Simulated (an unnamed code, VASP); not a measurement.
## Two plane-wave programs on AlP

INCAR

```
PREC     = Accurate       # precision mode
ENCUT    = 500            # plane-wave cutoff, eV
EDIFF    = 1E-6           # SCF threshold, eV
ISMEAR   = 0              # smearing method
SIGMA    = 0.05           # smearing width, eV
LREAL    = False          # projectors in reciprocal space
LASPH    = True           # aspherical terms in the spheres
NELM     = 120            # most SCF steps
ALGO     = Normal         # electronic algorithm
ISIF     = 2              # what is computed and relaxed
LWAVE    = False          # write WAVECAR
LCHARG   = True           # write CHGCAR
LELF     = True           # ELF
LVHAR    = True         
NBANDS   = 11             # bands
GGA_COMPAT= False
```

Contents of KPOINTS:

```
Automatic mesh
0
Gamma
  10 10 10
```

File POSCAR:

```
AlP
1.0
    0.0000000000      2.7255857500      2.6716190453
    2.6716190453      0.0000000000      2.6716190453
    2.6716190453      2.7255857500      0.0000000000
Al P
1 1
Direct
    0.0000000000      0.0000000000      0.0000000000
    0.7500000000      0.7500000000      0.7500000000
```

Input for the unnamed code:

```yaml
crystal:
  lattice:
    - [0.0, 2.72558575, 2.6716190453]
    - [2.6716190453, 0.0, 2.6716190453]
    - [2.6716190453, 2.72558575, 0.0]
  atoms:
    - { symbol: Al, position: [0.0, 0.0, 0.0] }
    - { symbol: P, position: [0.75, 0.75, 0.75] }
basis:
  ecutwfc: 420
kpoints:
  mp_grid: { grid: [10, 10, 10] }
hamiltonian:
  xc: lda
  pseudopotentials: { kind: paw, paw: { folder: soft_1 } }
scf:
  occupations: { method: gaussian, width: 0.05 }
output:
  forces: true
  stress: true
  eigenvalues: true
```

Alike in both runs: task single point; functional LDA; k mesh 10 × 10 × 10; occupations gaussian, width 0.05 eV; no spin polarisation.

|  | VASP | unnamed code |
| --- | --- | --- |
| version | VASP 6.6.1 | unnamed code |
| potentials or method | VASP PAW LDA potentials, release 64 (Al, P), cutoff 500 eV | scalar-relativistic, plane waves, PAW |
| valence electrons in the cell | 8 | 8 |

|  | VASP | unnamed code | unnamed code less VASP |
| --- | --- | --- | --- |
| gap on the k mesh at the Fermi level (eV) | 1.28 | 1.29 | +0.005 |
| least direct gap on the mesh (eV) | 3.47 | 3.45 | -0.016 |
| pressure (GPa) | 3.0 | 2.9 | -0.06 |
| traceless stress, the component that is largest in VASP (GPa) | -0.86 | -0.87 | -0.001 |

LDA's correlation is that of Perdew and Zunger in VASP and of Perdew and Wang (1992) in the unnamed code.

Time and hardware:

|  | unnamed code | VASP |
| --- | --- | --- |
| wall time | 3.2 s | not given |
| run on | 1 thread | 1 core |
| processor | Arm Neoverse V2 | Intel Xeon 6975P-C (Granite Rapids) |
| launch command | `dft run input.yaml --threads 1 --pin off --max-ram 2048MiB --backend cpu --events-out ev --progress --plain --runs-dir out` | `mpirun -np 1 vasp_std > vasp.out` |

Each time is that of a single run on a shared host, so it is rough. A run may also have computed things that aren't shown. The unnamed code was a development build. These times show the scale of the cost.
